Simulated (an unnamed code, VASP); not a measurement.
**Two plane-wave programs on FeO**

Contents of INCAR:

```
ALGO = Normal
EDIFF = 1E-6
ENCUT = 600
GGA_COMPAT = F
ISIF = 2
ISMEAR = 0
ISPIN = 2
LASPH = T
LCHARG = F
LDAU = T
LDAUJ = 0 0
LDAUL = 2 -1
LDAUPRINT = 1
LDAUTYPE = 2
LDAUU = 1 0
LMAXMIX = 4
LORBIT = 11
LREAL = F
LWAVE = F
MAGMOM = 4 -4 0 0
NBANDS = 26
NELM = 200
PREC = Accurate
SIGMA = 0.05
```

Contents of KPOINTS:

```
k-points
0
Gamma
  8 8 4
```

Contents of POSCAR:

```
FeO
1.0
    1.5176821100      0.8762341800      2.5157945800
   -1.5176821100      0.8762341800      2.5157945800
    0.0000000000     -3.5049367000      5.0315891600
Fe O
2 2
Direct
    0.0000000000      0.0000000000      0.0000000000
    0.0000000000      0.0000000000      0.5000000000
    0.5000000000      0.5000000000      0.2500000000
    0.5000000000      0.5000000000      0.7500000000
```

Input for the unnamed code:

```yaml
crystal:
  lattice:
    - [1.51768211, 0.87623418, 2.51579458]
    - [-1.51768211, 0.87623418, 2.51579458]
    - [0.0, -3.5049367, 5.03158916]
  atoms:
    - { symbol: Fe, position: [0.0, 0.0, 0.0], spin: 4.0 }
    - { symbol: O, position: [0.5, 0.5, 0.25] }
    - { symbol: Fe, position: [0.0, 0.0, 0.5], spin: -4.0 }
    - { symbol: O, position: [0.5, 0.5, 0.75] }
basis:
  ecutwfc: 420
  ecutrho_ratio: 4
kpoints:
  mp_grid: { grid: [8, 8, 4] }
hamiltonian:
  xc: lda
  hubbard:
    sites: [{ site: 0, l: d, u_eff: 1.0 }, { site: 2, l: d, u_eff: 1.0 }]
scf:
  occupations: { method: gaussian, width: 0.05 }
  lower_state_search: "off"
  max_iter: 150
output:
  forces: true
  stress: true
  eigenvalues: true
  populations: true
  hubbard: { sites: [{ site: 0, l: d }, { site: 2, l: d }] }
magnetization:
  spin_polarized: true
```

Alike in both runs: task single point; functional LDA; k mesh 8 × 8 × 4; occupations gaussian, width 0.05 eV; collinear spin; Hubbard terms Fe d U = 1.0 eV.

```csv
,VASP,unnamed code
version,VASP 6.6.1,unnamed code
potentials or method,"VASP PAW LDA potentials, release 64 (Fe, O)","scalar-relativistic, plane waves, PAW"
plane-wave cutoff (eV),600,420
valence electrons in the cell,28,44
```

|  | VASP | unnamed code | unnamed code less VASP |
| --- | --- | --- | --- |
| gap on the k mesh at the Fermi level (eV) | none | none | - |
| pressure (GPa) | -17.1 | -16.2 | +0.95 |
| net moment per atom (μB) | 0.00 | 0.00 | 0.000 |
| size of the moment on the site where the two differ most (μB) | 3.45 | 3.30 | -0.154 |

LDA's correlation is that of Perdew and Zunger in VASP and of Perdew and Wang (1992) in the unnamed code. Site moments also hang on the region over which each program counts them. The programs project onto different local orbitals, so the same U acts differently, and such runs can settle in different states. A gap of «none» marks a metal or a gap that the smearing closes. VASP's potentials hold 28 valence electrons a cell and the unnamed code's 44, so a difference there can come from the potentials and not from the codes. The unnamed code's warnings: filled band counts differ across k points.

Cost of the runs:

- unnamed code: 12 s of wall time on 2 threads of an Arm Neoverse V1, started by `dft run input.yaml --threads 2 --pin off --max-ram 3072MiB --backend cpu --events-out ev --progress --plain --runs-dir out`.

Each run was timed once on a shared host, so it is rough. A run may also have computed things that aren't shown. The unnamed code was a development build. These times show the scale of the cost.
